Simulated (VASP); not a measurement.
# FeSb2 in VASP: single point with PBE

Aim: the single point of FeSb2 with PBE.

Everything below comes from runs of VASP 6.6.1. Logs are shortened: lines on timing, memory, paths and dates and some standing lists are left out, and cuts for length are marked.

### 1 The cell of the first run

The cell holds a disordered packing, 6 atoms: a = 5.158 Å, b = 5.552 Å, c = 4.384 Å, α = 88.02°, β = 79.56°, γ = 91.09°.

### 2 Single point, PBE

Input file POSCAR:

```
FeSb2
1.0
    5.1248430000     -0.5301490000      0.2453130000
    0.4152830000      5.4622380000      0.9024340000
    0.5315290000     -0.5983340000      4.3104130000
Fe Sb
2 4
Direct
    0.2124960000      0.5291700000      0.1501820000
    0.6828870000      0.6860600000      0.2329120000
    0.9200730000      0.1208390000      0.2372130000
    0.6562710000      0.3892920000      0.7516440000
    0.0265950000      0.7659980000      0.6814360000
    0.3960670000      0.1025010000      0.3981370000
```

Input file INCAR.step1:

```
PREC = Accurate ; ENCUT = 520
EDIFF = 1E-6 ; ISMEAR = -1
SIGMA = 0.1 ; LREAL = F
LASPH = T ; NELM = 120
ALGO = Normal ; ISIF = 2
LWAVE = F ; LCHARG = T
LMAXMIX = 4 ; GGA = PE
NBANDS = 27 ; GGA_COMPAT = F
NEDOS = 2001 ; LORBIT = 11
```

Input file KPOINTS.step1:

```
Automatic mesh
0
Gamma
  4 3 4
  0.5 0 0
```

Input file INCAR.step2:

```
PREC = Accurate ; ENCUT = 520
EDIFF = 1E-6 ; ISMEAR = -5
SIGMA = 0.1 ; LREAL = F
LASPH = T ; NELM = 120
ALGO = Normal ; ISIF = 2
LWAVE = F ; LCHARG = F
LMAXMIX = 4 ; GGA = PE
LORBIT = 11 ; NEDOS = 2001
ICHARG = 11 ; GGA_COMPAT = F
```

Input file KPOINTS.step2:

```
regular mesh
0
Gamma
  6 5 6
```

Potentials or basis: VASP PAW PBE potentials, release 64 (Fe, Sb).

On the command line:

```console
cat potpaw_PBE.64/Fe/POTCAR potpaw_PBE.64/Sb/POTCAR > POTCAR
cp INCAR.step1 INCAR
cp KPOINTS.step1 KPOINTS
mpirun -np 1 vasp_std > vasp.out
cp INCAR.step2 INCAR
cp KPOINTS.step2 KPOINTS
mpirun -np 1 vasp_std > vasp.out
```

OUTCAR:

```text
PREC = Accurate
   ENCUT = 520
   EDIFF = 1E-6
   ISMEAR = -5
   LREAL = F
   LASPH = T
   NELM = 120
   ISIF = 2
   GGA = PE
   LORBIT = 11
   ICHARG = 11

 ion  position               nearest neighbor table
   1  0.212  0.529  0.150-   2 2.65   3 2.68   5 2.73   5 2.74   4 2.76   6 2.82   2 2.85
   2  0.683  0.686  0.233-   1 2.65   3 2.69   4 2.74   4 2.74   5 2.74   6 2.81   1 2.85   5 2.92
                             3 3.39
   3  0.920  0.121  0.237-   6 2.67   1 2.68   6 2.68   2 2.69   5 2.85   4 2.89   4 3.08   5 3.16
                             2 3.39
   4  0.656  0.389  0.752-   2 2.74   2 2.74   6 2.75   1 2.76   5 2.78   3 2.89   3 3.08   6 3.26

   5  0.027  0.766  0.681-   1 2.73   6 2.74   1 2.74   2 2.74   4 2.78   3 2.85   2 2.92   3 3.16

   6  0.396  0.103  0.398-   3 2.67   3 2.68   5 2.74   4 2.75   2 2.81   1 2.82   4 3.26

  LATTYP: Found a triclinic cell.
 ALAT       =     4.3840833573
 B/A-ratio  =     1.6765216610
 C/A-ratio  =     1.2663620365
 COS(alpha) =     0.0072585898
 COS(beta)  =     0.0346082726
 COS(gamma) =     0.7236679675

  Lattice vectors:

 A1 = (   0.5315290000,  -0.5983340000,   4.3104130000)
 A2 = (   5.6563720000,  -1.1284830000,   4.5557260000)
 A3 = (   0.4152830000,   5.4622380000,   0.9024340000)

Analysis of symmetry for initial positions (statically):
=====================================================================
 Subroutine PRICEL returns:
 Original cell was already a primitive cell.

 Routine SETGRP: Setting up the symmetry group for a
 triclinic supercell.

 Subroutine GETGRP returns: Found  1 space group operations
 (whereof  1 operations were pure point group operations)
 out of a pool of  2 trial point group operations.

The static configuration has the point symmetry C_1 .

Analysis of symmetry for dynamics (positions and initial velocities):
=====================================================================
 Subroutine PRICEL returns:
 Original cell was already a primitive cell.

 Routine SETGRP: Setting up the symmetry group for a
 triclinic supercell.

 Subroutine GETGRP returns: Found  1 space group operations
 (whereof  1 operations were pure point group operations)
 out of a pool of  2 trial point group operations.

The dynamic configuration has the point symmetry C_1 .

 Subroutine INISYM returns: Found  1 space group operations
 (whereof  1 operations are pure point group operations),
 and found     1 'primitive' translations

----------------------------------------------------------------------------------------

                                     Primitive cell

  volume of cell :     123.3506

  direct lattice vectors                    reciprocal lattice vectors
     5.124843000 -0.530149000  0.245313000     0.195252091 -0.010623147 -0.025551690
     0.415283000  5.462238000  0.902434000     0.017335809  0.178027529  0.022574505
     0.531529000 -0.598334000  4.310413000    -0.014741580 -0.036667507  0.228724292

  length of vectors
     5.158027938  5.551836729  4.384083357     0.197203243  0.180288490  0.232113382

  position of ions in fractional coordinates (direct lattice)
     0.212496000  0.529170000  0.150182000
     0.682887000  0.686060000  0.232912000
     0.920073000  0.120839000  0.237213000
     0.656271000  0.389292000  0.751644000
     0.026595000  0.765998000  0.681436000
     0.396067000  0.102501000  0.398137000

  ion indices of the primitive-cell ions
   primitive index   ion index
                 1           1
                 2           2
                 3           3
                 4           4
                 5           5
                 6           6

----------------------------------------------------------------------------------------

 KPOINTS: regular mesh

Automatic generation of k-mesh.
 Grid dimensions read from file:
 generate k-points for:    6    5    6

 Generating k-lattice:

  Cartesian coordinates                     Fractional coordinates (reciprocal lattice)
     0.032542015 -0.001770525 -0.004258615     0.166666667 -0.000000000  0.000000000
     0.003467162  0.035605506  0.004514901     0.000000000  0.200000000  0.000000000
    -0.002456930 -0.006111251  0.038120715     0.000000000  0.000000000  0.166666667

  Length of vectors
     0.032867207  0.036057698  0.038685564

  Shift w.r.t. Gamma in fractional coordinates (k-lattice)
     0.000000000  0.000000000  0.000000000

 TETIRR: Found    540 inequivalent tetrahedra from     1080

 Subroutine IBZKPT returns following result:
 ===========================================

 Found     92 irreducible k-points:

 Following reciprocal coordinates:
            Coordinates               Weight
  0.000000  0.000000  0.000000      1.000000
  0.166667 -0.000000  0.000000      2.000000
  0.333333 -0.000000 -0.000000      2.000000
  0.500000 -0.000000  0.000000      1.000000
 -0.000000  0.200000  0.000000      2.000000
  0.166667  0.200000 -0.000000      2.000000
[... 16 lines left out ...]
  0.000000  0.200000  0.166667      2.000000
  0.166667  0.200000  0.166667      2.000000
 [... further k-points ...]
   k-points           NKPTS =     92   k-points in BZ     NKDIM =     92   number of bands    NBANDS=     22
   number of dos      NEDOS =   2001   number of ions     NIONS =      6
   total plane-waves  NPLWV =  60480
   dimension x,y,z NGX =    40 NGY =   42 NGZ =   36
   dimension x,y,z NGXF=    80 NGYF=   84 NGZF=   72
   ions per type =               2   4
   NGX,Y,Z   is equivalent  to a cutoff of  12.89, 12.58, 13.65 a.u.
   NGXF,Y,Z  is equivalent  to a cutoff of  25.78, 25.15, 27.30 a.u.
 SYSTEM =  unknown system
   PREC   = accura    normal or accurate (medium, high low for compatibility)
   ISTART =      0    job   : 0-new  1-cont  2-samecut
   ICHARG =     11    charge: 1-file 2-atom 10-const
   ISPIN  =      1    spin polarized calculation?
   LNONCOLLINEAR =      F non collinear calculations
   LSORBIT =      F    spin-orbit coupling
   LASPH  =      T    aspherical Exc in radial PAW
   ENCUT  =  520.0 eV  38.22 Ry    6.18 a.u.   9.59 10.32  8.15*2*pi/ulx,y,z
   NELM   =    120;   NELMIN=  2; NELMDL=  0     # of ELM steps
   EDIFF  = 0.1E-05   stopping-criterion for ELM
   LREAL  =      F    real-space projection
   EDIFFG = 0.1E-04   stopping-criterion for IOM
   NSW    =      0    number of steps for IOM
   IBRION =     -1    ionic relax: 0-MD 1-quasi-New 2-CG
   NFREE  =      0    steps in history (QN), initial steepest desc. (CG)
   ISIF   =      2    stress and relaxation
   ISYM   =      2    0-nonsym 1-usesym 2-fastsym
   POTIM  = 0.5000    time-step for ionic-motion
   TEBEG  =    0.0;   TEEND  =   0.0 temperature during run
   PSTRESS=    0.0 pullay stress
   NELECT =      36.0000    total number of electrons
   NUPDOWN=      -1.0000    fix difference up-down
   EMIN   =  10.00;   EMAX   =-10.00  energy-range for DOS
   EFERMI =   0.00;   METHOD = LEGACY
   ISMEAR =    -5;   SIGMA  =   0.10  broadening in eV -4-tet -1-fermi 0-gaus
   EFERMI_NEDOS =   21; number of points for ismear=-14 and -15
   IALGO  =     38    algorithm
   IMIX   =      4    mixing-type and parameters
     AMIX     =   0.40;   BMIX     =  1.00
     AMIX_MAG =   1.60;   BMIX_MAG =  1.00
  volume/ion in A,a.u.               =      20.56       138.74
  Fermi-wavevector in a.u.,A,eV,Ry     =   1.085914  2.052079 16.044103  1.179208
  Thomas-Fermi vector in A             =   2.222038
   LORBIT       =     11    0 simple, 1 ext, 2 COOP (PROOUT), +10 PAW based schemes
   GGA     = PE    functional components
   LHFCALC =     F    Hartree Fock is set to
   AEXX    =    0.0000 exact exchange contribution
   IVDW    =     0    specifies the selected vdW correction
   LEPSILON=     F    determine dielectric tensor
   LRPA    =     F    only Hartree local field effects (RPA)
 non-spin polarized calculation
 Fermi weights with tetrahedron method with Bloechl corrections
  energy-cutoff  :      520.00
  volume of cell :      123.35
 maximum number of plane-waves:      3336
 NGX is ok and might be reduce to    40

 number of electron      35.9999991 magnetization

 Free energy of the ion-electron system (eV)
  ---------------------------------------------------
  ext. energy  EPLUGINS =         0.00000000
  ---------------------------------------------------
  free energy    TOTEN  =       -27.34773414 eV

  energy without entropy =      -27.34773414  energy(sigma->0) =      -27.34773414

 E-fermi :   8.7057     XC(G=0): -10.8789

 val. band max:        8.7445438700   @ k =  -0.3333   0.4000   0.1667
 cond. band min:       8.6483822221   @ k =   0.3333   0.2000   0.3333
 fundamental gap:     -0.0961616480
 Fermi energy:         8.7056665847

 k-point     1 :       0.0000    0.0000    0.0000
  band No.  band energies     occupation
      1      -5.3295      2.00000
      2      -1.0357      2.00000
      3      -0.8597      2.00000
      4       0.9889      2.00000
      5       2.8174      2.00000
      6       4.1833      2.00000
[... 14 lines left out ...]
     21       9.3395      0.00000
     22      10.4256      0.00000

 k-point     2 :       0.1667   -0.0000    0.0000
  band No.  band energies     occupation
      1      -5.1783      2.00000
      2      -1.7214      2.00000
      3      -0.5842      2.00000
      4       0.8115      2.00000
      5       3.4621      2.00000
      6       4.3943      2.00000
[... 14 lines left out ...]
     21       9.3165      0.00000
     22      10.4728      0.00000
[... 523 lines left out ...]
     21       9.4893      0.00000
     22      10.0190      0.00000

 k-point    24 :       0.1667    0.2000    0.1667
  band No.  band energies     occupation
      1      -4.9134      2.00000
      2      -2.1749      2.00000
      3      -0.1708      2.00000
      4       0.9507      2.00000
      5       2.9469      2.00000
      6       3.7182      2.00000
[... 14 lines left out ...]
     21       9.4975      0.00000
     22      10.1085      0.00000

 [... further k-points ...]

------------------------ aborting loop because EDIFF is reached ----------------------------------------

  FORCE on cell =-STRESS in cart. coord.  units (eV):
  Direction    XX          YY          ZZ          XY          YZ          ZX
  --------------------------------------------------------------------------------------
  -------------------------------------------------------------------------------------
  Total       18.6622700      5.7062004      7.2021022      4.1000153     -1.5750369      0.6046177
  in kB      242.4006919     74.1167572     93.5467424     53.2543222    -20.4578565      7.8532654
  external PRESSURE =     136.6880638 kB  Pullay stress =       0.0000000 kB

 VOLUME and BASIS-vectors are now :
 -----------------------------------------------------------------------------
  energy-cutoff  :      520.00
  volume of cell :      123.35
      direct lattice vectors                 reciprocal lattice vectors
     5.124843000 -0.530149000  0.245313000     0.195252091 -0.010623147 -0.025551690
     0.415283000  5.462238000  0.902434000     0.017335809  0.178027529  0.022574505
     0.531529000 -0.598334000  4.310413000    -0.014741580 -0.036667507  0.228724292

 POSITION                                       TOTAL-FORCE (eV/Angst)
 -----------------------------------------------------------------------------------
      1.38859      2.68794      1.17702         0.297283     -0.332374      0.260760
      3.90840      3.24603      1.79059         0.393469      0.193165      0.062536
      4.89150      0.03034      1.35724         0.537497      1.054802     -2.488550
      3.92447      1.32875      3.75220        -1.422806      1.398317      1.661473
      0.81660      3.76224      3.63506         0.365149     -2.089917      0.962112
      2.28397      0.11169      1.90580        -0.170592     -0.223993     -0.458331
 -----------------------------------------------------------------------------------
    total drift:                               -0.000467      0.011903      0.001680

  FREE ENERGIE OF THE ION-ELECTRON SYSTEM (eV)
  ---------------------------------------------------
  free  energy   TOTEN  =       -27.3477341377 eV

  energy  without entropy=      -27.3477341377  energy(sigma->0) =      -27.34773414

 total charge

# of ion       s       p       d       tot
------------------------------------------
    1        0.351   0.288   6.399   7.038
    2        0.353   0.302   6.466   7.121
    3        1.197   1.233   0.096   2.525
    4        1.190   1.210   0.079   2.479
    5        1.171   1.224   0.081   2.476
    6        1.201   1.252   0.083   2.536
--------------------------------------------------
tot          5.463   5.510  13.203  24.176
```

Run time: 5.8 min. Hardware: 1 thread of Intel Xeon (Emerald Rapids), shared host; peak memory 0.38 GiB.

What came out:

| Quantity | Value |
| --- | --- |
| Valence electrons inside the program's atomic spheres | Fe 7.04, 7.12; Sb 2.52, 2.48, 2.54 (each value once) |

Caveat: the k points lie up to 0.38 Å⁻¹ apart; spin-orbit coupling is left out, which moves the levels of the heavy elements; the run has no spin polarisation. Spin polarisation is off, so any magnetic state and its effect on volume and gap are missing.
